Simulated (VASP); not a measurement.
Li16H5F11:

```
F H Li
1.0
     7.99806    0.00000    0.00000
     0.00000    7.99806    0.00000
     0.00000    0.00000    7.99806
F H Li
22 10 32
Direct
  0.25215 0.00172 0.99745
  0.25380 0.49547 0.00320
  0.24875 0.50373 0.50306
  0.75087 0.99470 0.99930
  0.75288 0.99675 0.49664
  0.99864 0.25020 0.00095
  0.99588 0.24810 0.50295
  0.00189 0.74643 0.49772
  0.49839 0.24963 0.49859
  0.49718 0.74609 0.50411
  0.99989 0.00152 0.24822
  0.99973 0.00104 0.75202
  0.99795 0.50219 0.75635
  0.50199 0.00251 0.75178
  0.50202 0.49930 0.74723
  0.24867 0.25140 0.25180
  0.25063 0.24594 0.74615
  0.25277 0.75060 0.74986
  0.75029 0.25022 0.24935
  0.75126 0.24867 0.75169
  0.74955 0.74820 0.25296
  0.75123 0.74399 0.75166
  0.25012 0.99727 0.50240
  0.75595 0.50300 0.99762
  0.75158 0.49955 0.50147
  0.99938 0.74574 0.99945
  0.49452 0.25283 0.00061
  0.50008 0.75411 0.00428
  0.99661 0.49538 0.25088
  0.49507 0.00248 0.24678
  0.50302 0.49988 0.24840
  0.24879 0.75082 0.25159
  0.00457 0.00058 0.00325
  0.00118 0.00280 0.50051
  0.99788 0.49724 0.99565
  0.00244 0.50004 0.50026
  0.49910 0.99462 0.99984
  0.49999 0.00503 0.50098
  0.49433 0.49892 0.99972
  0.50074 0.50200 0.50313
  0.24646 0.25044 0.99840
  0.24867 0.24888 0.50300
  0.24298 0.75049 0.00009
  0.24911 0.75080 0.50085
  0.75179 0.25239 0.00487
  0.74987 0.25154 0.49727
  0.74866 0.74816 0.99420
  0.75055 0.74926 0.50369
  0.25057 0.00181 0.25115
  0.24683 0.99644 0.75021
  0.25163 0.50024 0.25038
  0.25007 0.50066 0.74962
  0.74793 0.00215 0.24211
  0.75166 0.00237 0.74874
  0.74870 0.49750 0.25216
  0.74754 0.50235 0.74648
  0.00021 0.25357 0.24963
  0.00094 0.24811 0.74888
  0.99857 0.75306 0.24844
  0.00129 0.74743 0.75302
  0.49999 0.25446 0.24748
  0.49836 0.24916 0.74733
  0.49885 0.74299 0.24561
  0.50071 0.74907 0.75474
```

| Item | Value |
| --- | --- |
| Program | VASP 6.6.1 |
| Task | relaxation of volume and atoms at fixed shape |
| Functional | PBEsol |
| Potentials or basis | VASP PAW PBE potentials, release 64 (F, H, Li_sv) |
| Cutoff | 880 eV |
| k mesh | 1 × 1 × 1, shifted |
| Occupations | fermi-dirac, width 0.05 eV |
| Spin | no spin polarisation |

At the start: pressure 0.6 GPa; volume 7.99 Å³/atom.

Q: How do energy, volume and symmetry change on relaxing?

A: Over 11 steps the energy falls by 3.4 meV/atom and the volume is 8.07 Å³/atom (+1.0 %); space group P1 (No. 1, to 0.1 Å) before and after.

The path:
```
step  energy change (eV)  largest force (eV/Å)  pressure (GPa)  volume (Å³)
   1              0.0000                0.3682            0.58       511.63
   2             -0.0940                0.2425            0.28       513.76
   3             -0.1728                0.1483           -0.41       519.25
   4             -0.1759                0.1326           -0.30       518.33
   5             -0.2001                0.0945           -0.14       517.28
   6             -0.2110                0.0700            0.07       515.80
   7             -0.2112                0.0699            0.05       515.97
   8             -0.2165                0.0454            0.05       516.10
   9             -0.2177                0.0545            0.04       516.21
  10             -0.2196                0.0306            0.01       516.54
  11             -0.2197                0.0292            0.00       516.58
```

Final structure:
```xyz
64
Lattice="8.0238 0.0000 0.0000 0.0000 8.0238 0.0000 0.0000 0.0000 8.0238" Properties=species:S:1:pos:R:3 pbc="T T T"
F     2.0009    0.0020    8.0217
F     1.9983    4.0025    8.0211
F     2.0059    4.0125    4.0154
F     6.0169    8.0171    8.0214
F     6.0129    8.0227    4.0094
F     8.0199    2.0008    8.0227
F     8.0217    1.9993    4.0127
F     8.0214    6.0163    4.0173
F     4.0103    2.0066    4.0121
F     4.0122    6.0139    4.0180
F     8.0178    8.0220    2.0066
F     8.0210    8.0173    6.0181
F     8.0204    4.0074    6.0155
F     4.0099    8.0195    6.0222
F     4.0074    4.0095    6.0181
F     1.9986    2.0112    2.0074
F     2.0079    1.9989    6.0183
F     2.0059    6.0149    6.0228
F     6.0158    1.9965    2.0046
F     6.0147    2.0044    6.0203
F     6.0155    6.0260    2.0125
F     6.0164    6.0118    6.0179
H     2.0115    8.0135    3.9992
H     6.0077    4.0150    0.0103
H     6.0166    4.0092    3.9983
H     8.0210    5.9998    0.0193
H     4.0134    2.0096    0.0143
H     4.0089    6.0064    0.0218
H     8.0137    4.0227    2.0033
H     3.9956    8.0169    1.9968
H     4.0126    4.0203    1.9925
H     2.0104    6.0135    2.0033
Li    8.0237    0.0004    0.0012
Li    8.0200    8.0226    4.0110
Li    0.0043    4.0085    8.0230
Li    0.0035    4.0115    4.0131
Li    4.0101    8.0230    8.0233
Li    4.0132    8.0215    4.0142
Li    4.0032    4.0135    8.0220
Li    4.0033    4.0115    4.0176
Li    2.0027    2.0048    0.0044
Li    2.0056    2.0073    4.0096
Li    2.0090    6.0156    0.0002
Li    2.0066    6.0126    4.0127
Li    6.0184    2.0026    0.0034
Li    6.0166    2.0027    4.0096
Li    6.0159    6.0187    0.0060
Li    6.0172    6.0188    4.0092
Li    1.9997    0.0017    1.9952
Li    2.0061    8.0216    6.0264
Li    2.0062    4.0087    2.0032
Li    2.0058    4.0115    6.0200
Li    6.0200    8.0232    2.0036
Li    6.0152    8.0215    6.0183
Li    6.0149    4.0120    2.0031
Li    6.0159    4.0129    6.0220
Li    8.0201    2.0015    2.0053
Li    8.0224    2.0044    6.0181
Li    8.0085    6.0200    2.0213
Li    8.0230    6.0156    6.0154
Li    4.0151    2.0055    2.0116
Li    4.0133    2.0054    6.0143
Li    4.0179    6.0162    2.0141
Li    4.0129    6.0144    6.0157
```

Caveat: the PAW data sets were made with another functional, which shifts forces and pressure a little.

The PBEsol cell relaxation behind this (64 atoms in its input) needed 29 min on one MPI rank of AMD EPYC 9R45 (Zen 5). Command: `mpirun -np 1 vasp_std > vasp.out`. The host was shared with other jobs, which can slow a run.
